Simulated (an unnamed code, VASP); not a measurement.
One calculation of Cu3N, two programs

Contents of POSCAR:

```
Cu3N
1.0
    3.8268910531      0.0000000000      0.0000000000
    0.0000000000      3.8268910531      0.0000000000
    0.0000000000      0.0000000000      3.8268910531
Cu N
3 1
Direct
    0.5000000000      0.0000000000      0.0000000000
    0.0000000000      0.5000000000      0.0000000000
    0.0000000000      0.0000000000      0.5000000000
    0.0000000000      0.0000000000      0.0000000000
```

File INCAR.step1:

```
SYSTEM = Cu3N
PREC     = Accurate       ! precision mode
ENCUT    = 900            ! plane-wave cutoff, eV
ISMEAR   = -1             ! smearing method
SIGMA    = 0.02           ! smearing width, eV
LREAL    = .FALSE.        ! projectors in reciprocal space
LASPH    = .TRUE.         ! aspherical terms in the spheres
NELM     = 120            ! most SCF steps
NBANDS   = 39             ! bands
GGA      = PE             ! functional
ALGO     = Normal         ! electronic algorithm
EDIFF    = 1E-5           ! SCF threshold, eV
LWAVE    = .TRUE.         ! write WAVECAR
LCHARG   = .FALSE.        ! write CHGCAR
GGA_COMPAT= .FALSE.
```

Contents of INCAR.step2:

```
SYSTEM = Cu3N
PREC     = Accurate       ! precision mode
ENCUT    = 900            ! plane-wave cutoff, eV
EDIFF    = 1E-6           ! SCF threshold, eV
ISMEAR   = -1             ! smearing method
SIGMA    = 0.02           ! smearing width, eV
LREAL    = .FALSE.        ! projectors in reciprocal space
LASPH    = .TRUE.         ! aspherical terms in the spheres
NELM     = 120            ! most SCF steps
ALGO     = Normal         ! electronic algorithm
ISIF     = 2              ! what is computed and relaxed
LWAVE    = .FALSE.        ! write WAVECAR
LCHARG   = .FALSE.        ! write CHGCAR
METAGGA  = R2SCAN         ! meta-GGA
LMIXTAU  = .TRUE.       
NBANDS   = 39             ! bands
ISTART   = 1            
GGA_COMPAT= .FALSE.
```

File KPOINTS:

```
regular mesh
0
G
  6 6 6
  0 0 0
```

Input for the unnamed code:

```yaml
crystal:
  lattice:
    - [3.8268910531, 0.0, 0.0]
    - [0.0, 3.8268910531, 0.0]
    - [0.0, 0.0, 3.8268910531]
  atoms:
    - { symbol: Cu, position: [0.5, 0.0, 0.0] }
    - { symbol: Cu, position: [0.0, 0.5, 0.0] }
    - { symbol: Cu, position: [0.0, 0.0, 0.5] }
    - { symbol: "N", position: [0.0, 0.0, 0.0] }
kpoints:
  mp_grid: { grid: [6, 6, 6] }
hamiltonian:
  xc: r2scan
scf:
  occupations: { method: fermi_dirac, width: 0.02 }
  n_extra_bands: 5
output:
  forces: true
  stress: true
  eigenvalues: true
```

Alike in both runs: task single point; functional r2SCAN; k mesh 6 × 6 × 6; occupations fermi-dirac, width 0.02 eV; no spin polarisation.

|  | VASP | unnamed code |
| --- | --- | --- |
| version | VASP 6.6.1 | unnamed code |
| potentials or method | VASP PAW PBE potentials, release 64 (Cu_sv_GW, N) | plane waves, PAW |
| plane-wave cutoff (eV) | 900 | 500 |
| valence electrons in the cell | 62 | 62 |

```csv
,VASP,unnamed code,unnamed code less VASP
pressure (GPa),-3.8,-3.6,+0.20
```

VASP's potentials were made for PBE, not for r2SCAN.

Run times:

|  | unnamed code | VASP |
| --- | --- | --- |
| wall time | 2.7 s | not given |
| run on | 2 threads | 1 core |
| processor | Arm Neoverse V2 | AMD EPYC 7571 |
| launch command | `dft run input.yaml --threads 2 --pin off --max-ram 3686MiB --backend cpu --events-out ev --progress --plain --runs-dir out` | `mpirun -np 1 vasp_std > vasp.out` |

Each time is that of a single run on a host shared with other jobs, which can slow it. A time includes anything else that the run computed. The unnamed code was a development build.
